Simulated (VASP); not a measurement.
# CdF2 (I4/mmm) in VASP: single point with r2SCAN

Aim: the single point of CdF2 with r2SCAN.

Everything below comes from runs of VASP 6.6.1. Logs are shortened: lines on timing, memory, paths and dates and some standing lists are left out, and cuts for length are marked.

**1. The cell of the first run**

The structure is tetragonal, space group I4/mmm (No. 139). Conventional cell: a = 3.810 Å, b = 3.810 Å, c = 4.580 Å, α = 90.00°, β = 90.00°, γ = 90.00°. Within 2.9 Å of Cd (site symmetry 4/mmm) lie 8 F at 2.22 Å. Within 2.9 Å of F (site symmetry -4m2) lie 4 Cd at 2.22 Å and 6 F at 2.29 to 2.69 Å.

**2. Single point, r2SCAN (strain -0.1500 x Voigt [1, 0, 0, 0, 0, 0])**

Contents of POSCAR:

```
CdF2
1.0
    0.0000000000      2.6940000000      2.6940000000
    2.2899000000      0.0000000000      2.6940000000
    2.2899000000      2.6940000000      0.0000000000
Cd F
1 2
Direct
    0.0000000000      0.0000000000      0.0000000000
    0.2500000000      0.2500000000      0.2500000000
    0.7500000000      0.7500000000      0.7500000000
```

Contents of INCAR.step1:

```
ALGO     = Normal         # electronic algorithm
EDIFF    = 1E-5           # SCF threshold, eV
ENCUT    = 770            # plane-wave cutoff, eV
GGA      = PE             # functional
GGA_COMPAT= False        
ISMEAR   = 0              # smearing method
LASPH    = True           # aspherical terms in the spheres
LCHARG   = False          # write CHGCAR
LREAL    = False          # projectors in reciprocal space
LWAVE    = True           # write WAVECAR
NBANDS   = 24             # bands
NELM     = 120            # most SCF steps
PREC     = Accurate       # precision mode
SIGMA    = 0.05           # smearing width, eV
```

Contents of INCAR.step2:

```
ALGO     = Normal         # electronic algorithm
EDIFF    = 1E-6           # SCF threshold, eV
ENCUT    = 770            # plane-wave cutoff, eV
GGA_COMPAT= False        
ISIF     = 2              # what is computed and relaxed
ISMEAR   = 0              # smearing method
ISTART   = 1            
LASPH    = True           # aspherical terms in the spheres
LCHARG   = False          # write CHGCAR
LMIXTAU  = True         
LREAL    = False          # projectors in reciprocal space
LWAVE    = False          # write WAVECAR
METAGGA  = R2SCAN         # meta-GGA
NBANDS   = 24             # bands
NELM     = 120            # most SCF steps
PREC     = Accurate       # precision mode
SIGMA    = 0.05           # smearing width, eV
```

Contents of KPOINTS:

```
k-points
0
Gamma
  8 8 8
```

Potentials or basis: VASP PAW PBE potentials, release 64 (Cd_sv_GW, F).

Run with:

```console
$ cat potpaw_PBE.64/Cd_sv_GW/POTCAR potpaw_PBE.64/F/POTCAR > POTCAR
$ cp INCAR.step1 INCAR
$ mpirun -np 1 vasp_std > vasp.out
$ cp INCAR.step2 INCAR
$ mpirun -np 1 vasp_std > vasp.out
```

OUTCAR:

```text
EDIFF = 1E-6
   ENCUT = 770
   ISIF = 2
   ISMEAR = 0
   ISTART = 1
   LASPH = True
   LREAL = False
   METAGGA = R2SCAN
   NELM = 120
   PREC = Accurate

 ion  position               nearest neighbor table
   1  0.000  0.000  0.000-   3 2.22   2 2.22   3 2.22   2 2.22   3 2.22   2 2.22   3 2.22   2 2.22

   2  0.250  0.250  0.250-   1 2.22   1 2.22   1 2.22   1 2.22
   3  0.750  0.750  0.750-   1 2.22   1 2.22   1 2.22   1 2.22

  LATTYP: Found a body centered tetragonal cell.
 ALAT       =     3.8098913370
 C/A-ratio  =     1.2020815280

  Lattice vectors:

 A1 = (  -2.2899000000,   0.0000000000,  -2.6940000000)
 A2 = (  -2.2899000000,   0.0000000000,   2.6940000000)
 A3 = (   2.2899000000,   2.6940000000,   0.0000000000)

Analysis of symmetry for initial positions (statically):
=====================================================================
 Subroutine PRICEL returns:
 Original cell was already a primitive cell.

 Routine SETGRP: Setting up the symmetry group for a
 body centered tetragonal supercell.

 Subroutine GETGRP returns: Found 16 space group operations
 (whereof 16 operations were pure point group operations)
 out of a pool of 16 trial point group operations.

The static configuration has the point symmetry D_4h.

Analysis of symmetry for dynamics (positions and initial velocities):
=====================================================================
 Subroutine PRICEL returns:
 Original cell was already a primitive cell.

 Routine SETGRP: Setting up the symmetry group for a
 body centered tetragonal supercell.

 Subroutine GETGRP returns: Found 16 space group operations
 (whereof 16 operations were pure point group operations)
 out of a pool of 16 trial point group operations.

The dynamic configuration has the point symmetry D_4h.

 Subroutine INISYM returns: Found 16 space group operations
 (whereof 16 operations are pure point group operations),
 and found     1 'primitive' translations

----------------------------------------------------------------------------------------

                                     Primitive cell

  volume of cell :      33.2385

  direct lattice vectors                    reciprocal lattice vectors
     0.000000000  2.694000000  2.694000000    -0.218350146  0.185597624  0.185597624
     2.289900000  0.000000000  2.694000000     0.218350146 -0.185597624  0.185597624
     2.289900000  2.694000000  0.000000000     0.218350146  0.185597624 -0.185597624

  length of vectors
     3.809891337  3.535714639  3.535714639     0.341423114  0.341423114  0.341423114

  position of ions in fractional coordinates (direct lattice)
     0.000000000  0.000000000  0.000000000
     0.250000000  0.250000000  0.250000000
     0.750000000  0.750000000  0.750000000

  ion indices of the primitive-cell ions
   primitive index   ion index
                 1           1
                 2           2
                 3           3

----------------------------------------------------------------------------------------

 KPOINTS: k-points

Automatic generation of k-mesh.
 Grid dimensions read from file:
 generate k-points for:    8    8    8

 Generating k-lattice:

  Cartesian coordinates                     Fractional coordinates (reciprocal lattice)
    -0.027293768  0.023199703  0.023199703     0.125000000 -0.000000000 -0.000000000
     0.027293768 -0.023199703  0.023199703     0.000000000  0.125000000  0.000000000
     0.027293768  0.023199703 -0.023199703     0.000000000  0.000000000  0.125000000

  Length of vectors
     0.042677889  0.042677889  0.042677889

  Shift w.r.t. Gamma in fractional coordinates (k-lattice)
     0.000000000  0.000000000  0.000000000

 Subroutine IBZKPT returns following result:
 ===========================================

 Found     59 irreducible k-points:

 Following reciprocal coordinates:
            Coordinates               Weight
  0.000000  0.000000  0.000000      1.000000
  0.125000  0.000000  0.000000      8.000000
  0.250000  0.000000  0.000000      8.000000
  0.375000  0.000000  0.000000      8.000000
  0.500000  0.000000  0.000000      4.000000
  0.125000  0.125000  0.000000      4.000000
[... 16 lines left out ...]
  0.250000  0.125000  0.125000      4.000000
  0.375000  0.125000  0.125000      8.000000
 [... further k-points ...]
   k-points           NKPTS =     59   k-points in BZ     NKDIM =     59   number of bands    NBANDS=     24
   number of dos      NEDOS =    301   number of ions     NIONS =      3
   total plane-waves  NPLWV =  36864
   dimension x,y,z NGX =    36 NGY =   32 NGZ =   32
   dimension x,y,z NGXF=    72 NGYF=   64 NGZF=   64
   ions per type =               1   2
   NGX,Y,Z   is equivalent  to a cutoff of  15.71, 15.05, 15.05 a.u.
   NGXF,Y,Z  is equivalent  to a cutoff of  31.42, 30.09, 30.09 a.u.
 SYSTEM =  unknown system
   PREC   = accura    normal or accurate (medium, high low for compatibility)
   ISTART =      1    job   : 0-new  1-cont  2-samecut
   ICHARG =      0    charge: 1-file 2-atom 10-const
   ISPIN  =      1    spin polarized calculation?
   LNONCOLLINEAR =      F non collinear calculations
   LSORBIT =      F    spin-orbit coupling
   LASPH  =      T    aspherical Exc in radial PAW
   ENCUT  =  770.0 eV  56.59 Ry    7.52 a.u.   8.62  8.00  8.00*2*pi/ulx,y,z
   NELM   =    120;   NELMIN=  2; NELMDL=  0     # of ELM steps
   EDIFF  = 0.1E-05   stopping-criterion for ELM
   LREAL  =      F    real-space projection
   EDIFFG = 0.1E-04   stopping-criterion for IOM
   NSW    =      0    number of steps for IOM
   IBRION =     -1    ionic relax: 0-MD 1-quasi-New 2-CG
   NFREE  =      0    steps in history (QN), initial steepest desc. (CG)
   ISIF   =      2    stress and relaxation
   ISYM   =      2    0-nonsym 1-usesym 2-fastsym
   POTIM  = 0.5000    time-step for ionic-motion
   TEBEG  =    0.0;   TEEND  =   0.0 temperature during run
   PSTRESS=    0.0 pullay stress
   NELECT =      34.0000    total number of electrons
   NUPDOWN=      -1.0000    fix difference up-down
   EMIN   =  10.00;   EMAX   =-10.00  energy-range for DOS
   EFERMI =   0.00;   METHOD = LEGACY
   ISMEAR =     0;   SIGMA  =   0.05  broadening in eV -4-tet -1-fermi 0-gaus
   EFERMI_NEDOS =   21; number of points for ismear=-14 and -15
   IALGO  =     38    algorithm
   IMIX   =      4    mixing-type and parameters
     AMIX     =   0.40;   BMIX     =  1.00
     AMIX_MAG =   1.60;   BMIX_MAG =  1.00
  volume/ion in A,a.u.               =      11.08        74.77
  Fermi-wavevector in a.u.,A,eV,Ry     =   1.649506  3.117114 37.019685  2.720870
  Thomas-Fermi vector in A             =   2.738614
   LORBIT       =      0    0 simple, 1 ext, 2 COOP (PROOUT), +10 PAW based schemes
   METAGGA = R2SCAN    functional components
   LHFCALC =     F    Hartree Fock is set to
   AEXX    =    0.0000 exact exchange contribution
   IVDW    =     0    specifies the selected vdW correction
   LEPSILON=     F    determine dielectric tensor
   LRPA    =     F    only Hartree local field effects (RPA)
 non-spin polarized calculation
 Gauss-broadening in eV      SIGMA  =   0.05
  energy-cutoff  :      770.00
  volume of cell :       33.24
 maximum number of plane-waves:      1642
 NGX is ok and might be reduce to    36

 number of electron      34.0000000 magnetization

 Free energy of the ion-electron system (eV)
  ---------------------------------------------------
  ext. energy  EPLUGINS =         0.00000000
  ---------------------------------------------------
  free energy    TOTEN  =       -33.15727043 eV

  energy without entropy =      -33.15727043  energy(sigma->0) =      -33.15727043

 E-fermi :   2.9145     XC(G=0): -12.2265

 val. band max:        2.3154965243   @ k =   0.5000   0.5000   0.0000
 cond. band min:       5.9291636732   @ k =   0.0000   0.0000   0.0000
 fundamental gap:      3.6136671489
 Fermi energy:         2.9144725709

 k-point     1 :       0.0000    0.0000    0.0000
  band No.  band energies     occupation
      1     -99.0284      2.00000
      2     -59.2861      2.00000
      3     -59.2237      2.00000
      4     -59.2236      2.00000
      5     -21.1359      2.00000
      6     -19.3710      2.00000
[... 16 lines left out ...]
     23      21.9362      0.00000
     24      26.6390      0.00000

 k-point     2 :       0.1250    0.0000    0.0000
  band No.  band energies     occupation
      1     -99.0284      2.00000
      2     -59.2865      2.00000
      3     -59.2242      2.00000
      4     -59.2239      2.00000
      5     -21.0601      2.00000
      6     -19.4462      2.00000
[... 16 lines left out ...]
     23      22.8021      0.00000
     24      25.5899      0.00000

 k-point     3 :       0.2500    0.0000    0.0000
  band No.  band energies     occupation
      1     -99.0283      2.00000
      2     -59.2877      2.00000
      3     -59.2255      2.00000
      4     -59.2245      2.00000
      5     -20.8529      2.00000
      6     -19.6473      2.00000
[... 16 lines left out ...]
     23      23.6184      0.00000
     24      24.6948      0.00000

 k-point     4 :       0.3750    0.0000    0.0000
  band No.  band energies     occupation
      1     -99.0282      2.00000
      2     -59.2889      2.00000
      3     -59.2267      2.00000
      4     -59.2251      2.00000
      5     -20.5653      2.00000
      6     -19.9221      2.00000
[... 16 lines left out ...]
     23      22.7571      0.00000
     24      23.8733      0.00000

 k-point     5 :       0.5000    0.0000    0.0000
  band No.  band energies     occupation
      1     -99.0282      2.00000
      2     -59.2894      2.00000
      3     -59.2272      2.00000
      4     -59.2254      2.00000
      5     -20.3012      2.00000
      6     -20.1790      2.00000
[... 16 lines left out ...]
     23      22.8428      0.00000
     24      22.8841      0.00000

 k-point     6 :       0.1250    0.1250    0.0000
  band No.  band energies     occupation
      1     -99.0284      2.00000
      2     -59.2865      2.00000
      3     -59.2246      2.00000
      4     -59.2237      2.00000
      5     -21.0642      2.00000
      6     -19.4307      2.00000
[... 16 lines left out ...]
     23      23.1094      0.00000
     24      25.8753      0.00000
[... 379 lines left out ...]
 k-point    21 :       0.5000    0.5000    0.0000
  band No.  band energies     occupation
      1     -99.0281      2.00000
      2     -59.2889      2.00000
      3     -59.2301      2.00000
      4     -59.2243      2.00000
      5     -20.6188      2.00000
      6     -19.7591      2.00000
[... 16 lines left out ...]
     23      23.6394      0.00000
     24      24.5719      0.00000

 k-point    22 :       0.0000    0.1250    0.1250
  band No.  band energies     occupation
      1     -99.0284      2.00000
      2     -59.2871      2.00000
      3     -59.2242      2.00000
      4     -59.2242      2.00000
      5     -20.9809      2.00000
      6     -19.5415      2.00000
[... 16 lines left out ...]
     23      23.8348      0.00000
     24      25.8702      0.00000

 k-point    23 :       0.2500    0.1250    0.1250
  band No.  band energies     occupation
      1     -99.0283      2.00000
      2     -59.2870      2.00000
      3     -59.2251      2.00000
      4     -59.2241      2.00000
      5     -20.9981      2.00000
      6     -19.4855      2.00000
[... 16 lines left out ...]
     23      22.9741      0.00000
     24      24.9494      0.00000

 k-point    24 :       0.3750    0.1250    0.1250
  band No.  band energies     occupation
      1     -99.0283      2.00000
      2     -59.2881      2.00000
      3     -59.2264      2.00000
      4     -59.2248      2.00000
      5     -20.8216      2.00000
      6     -19.6407      2.00000
[... 16 lines left out ...]
     23      21.5117      0.00000
     24      25.7634      0.00000

 [... further k-points ...]

------------------------ aborting loop because EDIFF is reached ----------------------------------------

  FORCE on cell =-STRESS in cart. coord.  units (eV):
  Direction    XX          YY          ZZ          XY          YZ          ZX
  --------------------------------------------------------------------------------------
  -------------------------------------------------------------------------------------
  Total        8.9632008      3.7034704      3.7034704      0.0000000      0.0000000     -0.0000000
  in kB      432.0480153    178.5162554    178.5162554      0.0000000      0.0000000     -0.0000000
  external PRESSURE =     263.0268421 kB  Pullay stress =       0.0000000 kB

 VOLUME and BASIS-vectors are now :
 -----------------------------------------------------------------------------
  energy-cutoff  :      770.00
  volume of cell :       33.24
      direct lattice vectors                 reciprocal lattice vectors
     0.000000000  2.694000000  2.694000000    -0.218350146  0.185597624  0.185597624
     2.289900000  0.000000000  2.694000000     0.218350146 -0.185597624  0.185597624
     2.289900000  2.694000000  0.000000000     0.218350146  0.185597624 -0.185597624

 POSITION                                       TOTAL-FORCE (eV/Angst)
 -----------------------------------------------------------------------------------
      0.00000      0.00000      0.00000         0.000000      0.000000      0.000000
      1.14495      1.34700      1.34700        -0.000000      0.000000      0.000000
      3.43485      4.04100      4.04100         0.000000     -0.000000     -0.000000
 -----------------------------------------------------------------------------------
    total drift:                               -0.000000      0.000000      0.000000

  FREE ENERGIE OF THE ION-ELECTRON SYSTEM (eV)
  ---------------------------------------------------
  free  energy   TOTEN  =       -33.1572704257 eV

  energy  without entropy=      -33.1572704257  energy(sigma->0) =      -33.15727043
```

Wall time 1.8 min (1 thread of Intel Xeon 6975P-C (Granite Rapids), shared host); peak memory 0.27 GiB.

What came out:

| Property | Result |
| --- | --- |
| Free energy | -33.1573 eV |
| Pressure | 26.3 GPa |
| Band gap on the k mesh | 3.61 eV (least direct gap 4.23 eV) |

Caveat: the cell differs from its parent crystal (strain -0.1500 x Voigt [1, 0, 0, 0, 0, 0]); the stress differs along the axes, from 18 to 43 GPa; the PAW data sets were made with another functional, which shifts forces and pressure a little. A k mesh can miss the band edges.
